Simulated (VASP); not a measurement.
Here is a VASP 6.6.1 calculation.

The input INCAR:

```
SYSTEM = InGa3O3
PREC = Accurate ; ENCUT = 600
EDIFF = 1E-6 ; ISMEAR = 0
SIGMA = 0.15 ; LREAL = .False.
LASPH = .True. ; NELM = 120
ALGO = Normal ; ISIF = 2
LWAVE = .False. ; LCHARG = .False.
GGA = PE ; NBANDS = 44
GGA_COMPAT = .False.
```

The input KPOINTS:

```
Automatic mesh
0
Gamma
  3 3 2
  0 0 0
```

The input POSCAR:

```
InGa3O3
1.0
    3.3371215602     -3.7724741585      0.0000000000
    3.3371215602      3.7724741585      0.0000000000
    0.0000000000      0.0000000000      5.4975518533
In Ga O
1 3 3
Direct
    0.0000000000      0.0000000000      0.5000000000
    0.6776139255      0.3223860745      0.0000000000
    0.3223860745      0.6776139255      0.0000000000
    0.0000000000      0.0000000000      0.0000000000
    0.3020143191      0.3020143191      0.0000000000
    0.6979856809      0.6979856809      0.0000000000
    0.5000000000      0.5000000000      0.5000000000
```

Potentials or basis: VASP PAW PBE potentials, release 64 (In_d, Ga_d, O).

Run with:

```sh
$ cat potpaw_PBE.64/In_d/POTCAR potpaw_PBE.64/Ga_d/POTCAR potpaw_PBE.64/O/POTCAR > POTCAR
$ mpirun -np 1 vasp_std > vasp.out
```

Q: Predict the band gap on the k mesh.

A: 0.01 eV.

Q: Predict the pressure.

A: 0.2 GPa.

Q: What does it give for the largest force?

A: 0.089 eV/Å.

Stress tensor (GPa, compression positive):
```
 0.39  0.00  0.00
 0.00  0.18  0.00
 0.00  0.00 -0.11
```

Caveat: the k points lie up to 0.57 Å⁻¹ apart; the smearing spreads over this small gap; spin-orbit coupling is left out, which moves the levels of the heavy elements. A k mesh can miss the band edges.

Time and hardware: the PBE single point behind this (7 atoms in its input) took 84 s on one MPI rank of Intel Xeon (Emerald Rapids). The host was shared, so the time is rough.
